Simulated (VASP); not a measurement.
Li7Bi: single point with PBE

The system is Li7Bi.

```
Li Bi
1.0
     0.00000    4.30275    4.30275
     4.30275    0.00000    4.30275
     4.30275    4.30275    0.00000
Li Bi
7 1
Direct
  0.50000 0.00000 0.00000
  0.00000 0.50000 0.50000
  0.00000 0.50000 0.00000
  0.50000 0.00000 0.50000
  0.00000 0.00000 0.50000
  0.50000 0.50000 0.00000
  0.50000 0.50000 0.50000
  0.00000 0.00000 0.00000
```

The cell was generated, and may not be a known phase.

- Program: VASP 6.6.1
- Task: single point
- Functional: PBE
- Potentials or basis: VASP PAW PBE potentials, release 64 (Li_sv, Bi_d)
- Cutoff: 750 eV
- k mesh: 4 × 4 × 4
- Occupations: gaussian, width 0.1 eV
- Spin: no spin polarisation

| Property | Result |
| --- | --- |
| Pressure | 0.1 GPa |
| Band gap on the k mesh | zero (bands 18 and 19 overlap by 0.38 eV) |

Levels at points of the mesh, in eV from the Fermi level:
```
           k point  band 14  band 15  band 16  band 17  band 18  band 19  band 20  band 21  band 22  band 23
(0.00, 0.00, 0.00)    -2.36    -2.36    -2.36    -2.30    -0.24     0.68     0.68     0.68     2.51     2.51
(0.50, 0.00, 0.00)    -3.64    -2.22    -2.22    -1.32     0.09     0.09     0.11     1.58     2.06     3.77
(0.50, 0.50, 0.00)    -3.37    -2.55    -2.55    -1.80    -0.82     1.88     1.88     1.98     2.86     3.10
```

Run time: 95 s on 1 thread of Intel(R) Xeon(R) Processor (Emerald Rapids), with other jobs on the host, peak memory 0.37 GiB.

Caveat: spin-orbit coupling is left out, which moves the levels of the heavy elements.
